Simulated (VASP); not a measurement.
A run of VASP 6.6.1:

The input INCAR:

```
PREC     = Accurate       # precision mode
ENCUT    = 420            # plane-wave cutoff, eV
EDIFF    = 1E-6           # SCF threshold, eV
ISMEAR   = -1             # smearing method
SIGMA    = 0.01           # smearing width, eV
LREAL    = Auto         
LASPH    = T              # aspherical terms in the spheres
NELM     = 120            # most SCF steps
ALGO     = Normal         # electronic algorithm
ISIF     = 2              # what is computed and relaxed
LWAVE    = F              # write WAVECAR
LCHARG   = F              # write CHGCAR
GGA      = PE             # functional
NBANDS   = 86             # bands
NELECT   = 130.0        
GGA_COMPAT= F
```

KPOINTS

```
Automatic mesh
0
Gamma
  1 1 1
```

The input POSCAR:

```
B16P16H
1.0
   -4.5480984000      4.5480984000     -4.5480984000
    4.5480984000      4.5480984000      4.5480984000
    4.5480984000     -4.5480984000     -4.5480984000
B P H
16 16 1
Direct
    0.0007680133      0.0029061596      0.0004037951
    0.0003494867      0.2498776192      0.7530950738
    0.0003365143      0.5027011949      0.5001846486
    0.0007880216      0.7500994262      0.2533131209
    0.2476923103     -0.0026018566      0.7475778229
    0.2531986775      0.2498456278      0.5002299423
    0.2476725218      0.4971681132      0.2477874050
    0.2566923354      0.7500699633      0.0004401840
    0.5005486469      0.0028943965      0.5006077925
    0.5005666764      0.2503160442      0.2533207065
    0.5005568921      0.5061918845      0.0004150086
    0.5005712937      0.7500915108      0.7565868628
    0.7444334318     -0.0060778149      0.2443113368
    0.7534016854      0.2502709704      0.0004393045
    0.7479190644      0.4971719609      0.7475725459
    0.7534060829      0.7500617181      0.5006632003
    0.0005604540      0.0000837713      0.7504309933
    0.0006165214      0.2501305820      0.5005009346
    0.0005481412      0.5000808690      0.2504229020
    0.0004946023      0.7500556716      0.0004303997
    0.2505792311      0.0000702491      0.5004543217
    0.2505364660      0.2500362569      0.2504277392
    0.2481943882      0.4976980050      0.0004542558
    0.2481737203      0.7500417097      0.7480526367
    0.5005668963      0.0024523436      0.2527937830
    0.5005413911      0.2499865658      0.0004362263
    0.5005668963      0.4976998739      0.7480503280
    0.5005343552      0.7500423694      0.5003572482
    0.7529544655      0.0024451978      0.0004564545
    0.7505351028      0.2500274620      0.7504189003
    0.7505776480      0.5000743827      0.5004556410
    0.7529278610      0.7500542424      0.2528136814
    0.5005816277      0.7500660056      0.0004119304
```

Potentials or basis: VASP PAW PBE potentials, release 64 (B, P, H).

The run is started by

```console
$ cat potpaw_PBE.64/B/POTCAR potpaw_PBE.64/P/POTCAR potpaw_PBE.64/H/POTCAR > POTCAR
$ mpirun -np 1 vasp_gam > vasp.out
```

Hardware: 1 thread of AMD EPYC 7R13, with other jobs on the host.

Q: How long does it take, and how much memory?

A: Run time: 91 s on 1 thread of AMD EPYC 7R13, on a shared host, peak memory 0.34 GiB. Counts: scf iterations 14, k points 1.
